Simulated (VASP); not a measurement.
# Ge (Fm-3m) in VASP: single point with LDA

Aim: the single point of Ge with LDA.

Program: VASP 6.6.1. These are calculated values, not measurements. Logs are shortened: lines on timing, memory, paths and dates and some standing lists are left out, and cuts for length are marked.

## 1. The cell of the first run

It takes space group Fm-3m (No. 225, cubic). Conventional cell: a = 7.734 Å, b = 7.734 Å, c = 7.734 Å, α = 90.00°, β = 90.00°, γ = 90.00°.

This isn't the form of Ge at room conditions, which is diamond.

## 2. Single point, LDA

File INCAR:

```
ALGO = Normal
EDIFF = 1E-6
ENCUT = 500
GGA = CA
GGA_COMPAT = F
ISIF = 2
ISMEAR = 1
LASPH = T
LCHARG = F
LREAL = F
LWAVE = F
NBANDS = 13
NELM = 120
PREC = Accurate
SIGMA = 0.15
```

File KPOINTS:

```
k-points
0
Gamma
  5 5 5
```

File POSCAR:

```
Ge
1.0
    0.0000000000      3.8668200000      3.8668200000
    3.8668200000      0.0000000000      3.8668200000
    3.8668200000      3.8668200000      0.0000000000
Ge
1
Direct
    0.0000000000      0.0000000000      0.0000000000
```

Potentials or basis: VASP PAW LDA potentials, release 64 (Ge_d).

On the command line:

```sh
> cat potpaw_LDA.64/Ge_d/POTCAR > POTCAR
> mpirun -np 1 vasp_std > vasp.out
```

OUTCAR:

```text
EDIFF = 1E-6
   ENCUT = 500
   GGA = CA
   ISIF = 2
   ISMEAR = 1
   LASPH = T
   LREAL = F
   NELM = 120
   PREC = Accurate

 ion  position               nearest neighbor table
   1  0.000  0.000  0.000-

  LATTYP: Found a face centered cubic cell.
 ALAT       =     7.7336400000

  Lattice vectors:

 A1 = (   0.0000000000,   3.8668200000,   3.8668200000)
 A2 = (   3.8668200000,   0.0000000000,   3.8668200000)
 A3 = (   3.8668200000,   3.8668200000,   0.0000000000)

Analysis of symmetry for initial positions (statically):
=====================================================================
 Subroutine PRICEL returns:
 Original cell was already a primitive cell.

 Routine SETGRP: Setting up the symmetry group for a
 face centered cubic supercell.

 Subroutine GETGRP returns: Found 48 space group operations
 (whereof 48 operations were pure point group operations)
 out of a pool of 48 trial point group operations.

The static configuration has the point symmetry O_h .

Analysis of symmetry for dynamics (positions and initial velocities):
=====================================================================
 Subroutine PRICEL returns:
 Original cell was already a primitive cell.

 Routine SETGRP: Setting up the symmetry group for a
 face centered cubic supercell.

 Subroutine GETGRP returns: Found 48 space group operations
 (whereof 48 operations were pure point group operations)
 out of a pool of 48 trial point group operations.

The dynamic configuration has the point symmetry O_h .

 Subroutine INISYM returns: Found 48 space group operations
 (whereof 48 operations are pure point group operations),
 and found     1 'primitive' translations

----------------------------------------------------------------------------------------

                                     Primitive cell

  volume of cell :     115.6357

  direct lattice vectors                    reciprocal lattice vectors
     0.000000000  3.866820000  3.866820000    -0.129305217  0.129305217  0.129305217
     3.866820000  0.000000000  3.866820000     0.129305217 -0.129305217  0.129305217
     3.866820000  3.866820000  0.000000000     0.129305217  0.129305217 -0.129305217

  length of vectors
     5.468509287  5.468509287  5.468509287     0.223963206  0.223963206  0.223963206

  position of ions in fractional coordinates (direct lattice)
     0.000000000  0.000000000  0.000000000

  ion indices of the primitive-cell ions
   primitive index   ion index
                 1           1

----------------------------------------------------------------------------------------

 KPOINTS: k-points

[... 64 lines left out ...]
   NUPDOWN=      -1.0000    fix difference up-down
   EMIN   =  10.00;   EMAX   =-10.00  energy-range for DOS
   EFERMI =   0.00;   METHOD = LEGACY
   ISMEAR =     1;   SIGMA  =   0.15  broadening in eV -4-tet -1-fermi 0-gaus
   EFERMI_NEDOS =   21; number of points for ismear=-14 and -15
   IALGO  =     38    algorithm
   IMIX   =      4    mixing-type and parameters
     AMIX     =   0.40;   BMIX     =  1.00
     AMIX_MAG =   1.60;   BMIX_MAG =  1.00
  volume/ion in A,a.u.               =     115.64       780.35
  Fermi-wavevector in a.u.,A,eV,Ry     =   0.809879  1.530450  8.924119  0.655904
  Thomas-Fermi vector in A             =   1.918952
   LORBIT       =      0    0 simple, 1 ext, 2 COOP (PROOUT), +10 PAW based schemes
   GGA     = CA    functional components
   LHFCALC =     F    Hartree Fock is set to
   AEXX    =    0.0000 exact exchange contribution
   IVDW    =     0    specifies the selected vdW correction
   LEPSILON=     F    determine dielectric tensor
   LRPA    =     F    only Hartree local field effects (RPA)
 non-spin polarized calculation
 Methfessel and Paxton  Order N= 1 SIGMA  =   0.15
  energy-cutoff  :      500.00
  volume of cell :      115.64
 maximum number of plane-waves:      2946
   NGX = 19   NGY = 19   NGZ = 19

 number of electron      13.9999985 magnetization

 Free energy of the ion-electron system (eV)
  ---------------------------------------------------
  ext. energy  EPLUGINS =         0.00000000
  ---------------------------------------------------
  free energy    TOTEN  =        -0.88264034 eV

  energy without entropy =       -0.88395378  energy(sigma->0) =       -0.88307815

 E-fermi :  -2.5225     XC(G=0):  -4.9093

 val. band max:       -2.7022604173   @ k =  -0.2000   0.2000   0.0000
 cond. band min:      -2.5071032396   @ k =  -0.4000   0.4000   0.2000
 fundamental gap:      0.1951571777
 Fermi energy:        -2.5225119990

 k-point     1 :       0.0000    0.0000    0.0000
  band No.  band energies     occupation
      1     -28.2941      2.00000
      2     -28.2941      2.00000
      3     -28.2940      2.00000
      4     -28.2940      2.00000
      5     -28.2940      2.00000
      6     -10.4824      2.00000
      7      -1.9055     -0.00000
      8      -1.9055     -0.00000
      9      -1.9055     -0.00000
     10       0.2107     -0.00000
     11       4.4285      0.00000
     12       4.4285      0.00000
     13       4.4285      0.00000
[... 130 lines left out ...]
  band No.  band energies     occupation
      1     -28.2941      2.00000
      2     -28.2941      2.00000
      3     -28.2940      2.00000
      4     -28.2940      2.00000
      5     -28.2940      2.00000
      6     -10.3538      2.00000
      7      -2.7873      2.03160
      8      -2.5071      0.82715
      9      -2.2479     -0.02657
     10       2.4681      0.00000
     11       3.2281      0.00000
     12       3.2360      0.00000
     13       4.7228      0.00000

------------------------ aborting loop because EDIFF is reached ----------------------------------------

  FORCE on cell =-STRESS in cart. coord.  units (eV):
  Direction    XX          YY          ZZ          XY          YZ          ZX
  --------------------------------------------------------------------------------------
  -------------------------------------------------------------------------------------
  Total       -1.5336025     -1.5336025     -1.5336025      0.0000000      0.0000000     -0.0000000
  in kB      -21.2486589    -21.2486589    -21.2486589      0.0000000      0.0000000     -0.0000000
  external PRESSURE =     -21.2486589 kB  Pullay stress =       0.0000000 kB

 VOLUME and BASIS-vectors are now :
 -----------------------------------------------------------------------------
  energy-cutoff  :      500.00
  volume of cell :      115.64
      direct lattice vectors                 reciprocal lattice vectors
     0.000000000  3.866820000  3.866820000    -0.129305217  0.129305217  0.129305217
     3.866820000  0.000000000  3.866820000     0.129305217 -0.129305217  0.129305217
     3.866820000  3.866820000  0.000000000     0.129305217  0.129305217 -0.129305217

 POSITION                                       TOTAL-FORCE (eV/Angst)
 -----------------------------------------------------------------------------------
      0.00000      0.00000      0.00000         0.000000     -0.000000     -0.000000
 -----------------------------------------------------------------------------------
    total drift:                               -0.000000     -0.000000     -0.000000

  FREE ENERGIE OF THE ION-ELECTRON SYSTEM (eV)
  ---------------------------------------------------
  free  energy   TOTEN  =        -0.8826403423 eV

  energy  without entropy=       -0.8839537760  energy(sigma->0) =       -0.88307815
```

OSZICAR:

```text
N       E                     dE             d eps       ncg     rms          rms(c)
DAV:   1     0.585549585490E+02    0.58555E+02   -0.70880E+03   260   0.123E+03
DAV:   2     0.635798805880E+01   -0.52197E+02   -0.51176E+02   270   0.275E+02
DAV:   3    -0.611296338137E+00   -0.69693E+01   -0.68923E+01   348   0.794E+01
DAV:   4    -0.894047650867E+00   -0.28275E+00   -0.28235E+00   280   0.171E+01
DAV:   5    -0.906579601128E+00   -0.12532E-01   -0.12532E-01   400   0.370E+00    0.541E-01
DAV:   6    -0.888193690761E+00    0.18386E-01   -0.15935E-02   270   0.126E+00    0.316E-01
DAV:   7    -0.881861253902E+00    0.63324E-02   -0.18267E-02   280   0.615E-01    0.894E-02
DAV:   8    -0.882508225122E+00   -0.64697E-03   -0.16811E-03   285   0.718E-01    0.408E-02
DAV:   9    -0.882634298794E+00   -0.12607E-03   -0.19769E-04   280   0.185E-01    0.659E-03
DAV:  10    -0.882637510917E+00   -0.32121E-05   -0.12381E-05   280   0.458E-02    0.329E-03
DAV:  11    -0.882640312125E+00   -0.28012E-05   -0.34388E-06   275   0.198E-02    0.110E-03
DAV:  12    -0.882640342300E+00   -0.30175E-07   -0.46873E-08   180   0.301E-03
   1 F= -.88264034E+00 E0= -.88307815E+00  d E =0.131343E-02
```

stdout:

```text
POSCAR found type information on POSCAR Ge
 POSCAR found :  1 types and       1 ions
 scaLAPACK will be used
 LDA part: xc-table for (Slater(with rela. corr.)+CA(PZ))
 , standard interpolation
 POSCAR, INCAR and KPOINTS ok, starting setup
 FFT: planning ... GRIDC
 FFT: planning ... GRID_SOFT
 FFT: planning ... GRID
 WAVECAR not read
 entering main loop
```

It took 19 s on 1 thread of Intel Xeon 8259CL, shared host; peak memory 0.18 GiB.

What came out:

```yaml
Free_energy: -0.8826 eV
Pressure: -2.1 GPa
Band_gap_on_the_k_mesh: zero (bands 7 and 8 overlap by 0.60 eV)
```

Levels at points of the mesh, in eV from the Fermi level:
| k point | band 4 | band 5 | band 6 | band 7 | band 8 | band 9 | band 10 | band 11 |
| --- | --- | --- | --- | --- | --- | --- | --- | --- |
| (0.00, 0.00, 0.00) | -25.77 | -25.77 | -7.96 | 0.62 | 0.62 | 0.62 | 2.73 | 6.95 |

Caveat: the nearest neighbours stand farther apart than a usual bond; semilocal functionals underestimate gaps, and a narrow one can read as zero.

The gap in the log of VASP goes by the Fermi energy; the results here count the filled bands.